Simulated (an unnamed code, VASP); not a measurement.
## One calculation of PdRh4, two programs

File INCAR:

```
SYSTEM = PdRh4
PREC = Accurate ; ENCUT = 520
EDIFF = 1E-6 ; ISMEAR = -1
SIGMA = 0.08 ; LREAL = .False.
LASPH = .True. ; NELM = 60
ALGO = Normal ; ISIF = 2
LWAVE = .False. ; LCHARG = .True.
LDIPOL = .True. ; IDIPOL = 3
DIPOL = 0.5 0.5 0.500 ; GGA = CA
LELF = .True. ; LVHAR = .True.
LVACPOTAV = .True. ; NBANDS = 43
```

Contents of KPOINTS:

```
Automatic mesh
0
Gamma
  16 16 1
  0 0 0
```

POSCAR

```
PdRh4
1.0
    2.6548623924      0.0000000000      0.0000000000
   -1.3274311962      2.2991782754      0.0000000000
    0.0000000000      0.0000000000     24.6707000000
Rh Pd
4 1
Direct
    0.8333333333      0.1666666667      0.3261591126
    0.1666666667      0.8333333333      0.4122699697
    0.8333333333      0.1666666667      0.5877300359
    0.1666666667      0.8333333333      0.6738408805
    0.5000000000      0.5000000000      0.5000000013
```

Input for the unnamed code:

```yaml
crystal:
  lattice:
    - [2.6548623924, 0.0, 0.0]
    - [-1.3274311962, 2.2991782754, 0.0]
    - [0.0, 0.0, 24.6707]
  atoms:
    - { symbol: Rh, position: [0.8333333333, 0.1666666667, 0.3261591126] }
    - { symbol: Rh, position: [0.1666666667, 0.8333333333, 0.4122699697] }
    - { symbol: Pd, position: [0.5, 0.5, 0.5000000013] }
    - { symbol: Rh, position: [0.8333333333, 0.1666666667, 0.5877300359] }
    - { symbol: Rh, position: [0.1666666667, 0.8333333333, 0.6738408805] }
kpoints:
  mp_grid: { grid: [16, 16, 1] }
scf:
  occupations: { method: fermi_dirac, width: 0.08 }
hamiltonian:
  xc: lda
  pseudopotentials: { kind: paw }
output:
  forces: true
  stress: true
  eigenvalues: true
efield:
  axis: 3
  amplitude: 0
  dipole_correction: true
```

Alike in both runs: task single point; functional LDA; k mesh 16 × 16 × 1; occupations fermi-dirac, width 0.08 eV; no spin polarisation.

```csv
,VASP,unnamed code
version,VASP 6.6.1,unnamed code
potentials or method,"VASP PAW LDA potentials, release 64 (Rh_pv, Pd)","PAW with the unnamed code's default frozen-core files, scalar-relativistic"
plane-wave cutoff (eV),520,420
valence electrons in the cell,70,86
```

```csv
,VASP,unnamed code,unnamed code less VASP
rms of the force components (eV/Å),0.221,0.227,+0.0058
```

LDA's correlation is that of Perdew and Zunger in VASP and of Perdew and Wang (1992) in the unnamed code. VASP's potentials hold 70 valence electrons a cell and the unnamed code's 86, so a difference there can come from the potentials and not from the codes.

Cost of the runs:

|  | unnamed code | VASP |
| --- | --- | --- |
| wall time | 16 s | not given |
| run on | 2 threads | 1 core |
| processor | Intel Xeon Platinum 8259CL (Skylake/Cascade Lake) | Intel Xeon Platinum 8488C (Sapphire Rapids) |
| launch command | `dft run input.yaml --threads 2 --pin off --max-ram 4096MiB --backend cpu --events-out ev --progress --plain --runs-dir out` | `mpirun -np 1 vasp_std > vasp.out` |

Each time is that of a single run on a shared host, so it is rough. A run may also have computed things that aren't shown. The unnamed code was a development build. These times show the scale of the cost.
